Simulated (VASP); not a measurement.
Write the native input for VASP 6.6.1 that does the following.

| Quantity | Value |
| --- | --- |
| Task | single point |
| Functional | PBE |
| Potentials or basis | VASP PAW PBE potentials, release 64 (Al) |
| Cutoff | 400 eV |
| k mesh | 11 × 11 × 1 |
| Occupations | methfessel-paxton, width 0.1 eV |
| Spin | no spin polarisation |
| Dipole correction | no |
| Further INCAR settings | ALGO = Normal; EDIFF = 1e-06; NBANDS = 14; NELMDL = -8 |

The structure of Al lies in POSCAR:

```
Al
1.0
    2.8637824638      0.0000000000      0.0000000000
    1.4318912319      2.4801083646      0.0000000000
    0.0000000000      0.0000000000     23.5148057707
Al
4
Direct
    0.0000000000      0.0000000000      0.1063160000
    0.3333333300      0.3333333300      0.2057541400
    0.6661921800      0.6667211600      0.3023399700
   -0.0003256000     -0.0000773000      0.3996360600
```

One way to write it, as run:

INCAR

```
  PREC = Accurate
  ENCUT = 400
  EDIFF = 1E-6
  ISMEAR = 1
  SIGMA = 0.1
  LREAL = False
  LASPH = True
  NELM = 120
  ALGO = Normal
  ISIF = 2
  LWAVE = False
  LCHARG = False
  GGA = PE
  NBANDS = 14
  GGA_COMPAT = False
  NELMDL = -8
```

KPOINTS

```
Automatic mesh
0
Gamma
  11 11 1
```

Potentials or basis: VASP PAW PBE potentials, release 64 (Al).

Command:

```sh
$ cat potpaw_PBE.64/Al/POTCAR > POTCAR
$ mpirun -np 1 vasp_std > vasp.out
```

It gave:

```
Largest force          : 0.194 eV/Å
Band gap on the k mesh : zero (bands 6 and 7 overlap by 2.18 eV)
```

Caveat: there is no dipole correction, which matters where the two faces differ.

Run time: 3 min on 1 thread of Intel Xeon 8481C, with other jobs on the host, peak memory 0.27 GiB.
